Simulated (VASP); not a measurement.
The system is MgZn3Te4.

```
Mg Zn Te
1.0
     6.26457    0.00000    0.00000
     0.00000    6.26457    0.00000
     0.00000    0.00000    6.26457
Mg Zn Te
1 3 4
Direct
  0.00000 0.00000 0.00000
  0.00000 0.50000 0.50000
  0.50000 0.00000 0.50000
  0.50000 0.50000 0.00000
  0.25674 0.25674 0.74326
  0.25674 0.74326 0.25674
  0.74326 0.25674 0.25674
  0.74326 0.74326 0.74326
```

Base run:

```yaml
Program: VASP 6.6.1
Functional: r2SCAN
Potentials_or_basis: VASP PAW PBE potentials, release 64 (Mg, Zn, Te)
Cutoff: 660 eV
k_mesh: 6 × 6 × 6
Occupations: gaussian, width 0.02 eV
Spin: no spin polarisation
```

Its results: band gap on the k mesh 1.77 eV; pressure -1.3 GPa; largest force 0.021 eV/Å.

Task: The run is repeated on the same cell with these changes: functional from r2SCAN to PBE; cutoff from 660 eV to 600 eV. What comes out?

Result: Band gap on the k mesh 1.24 eV; pressure 0.0 GPa; largest force 0.008 eV/Å.

Caveats: spin-orbit coupling is left out, which moves the levels of the heavy elements; the PAW data sets were made with another functional, which shifts forces and pressure a little (at least some runs).

A k mesh can miss the band edges.

Wall times with 8 atoms in the input: PBE single point, 4.1 min; r2SCAN single point, 23 min. They ran on one MPI rank of virtual AMD Turin. Launch command: `mpirun -np 1 vasp_std > vasp.out`. This isn't a like-for-like benchmark. The hosts were shared with other jobs.
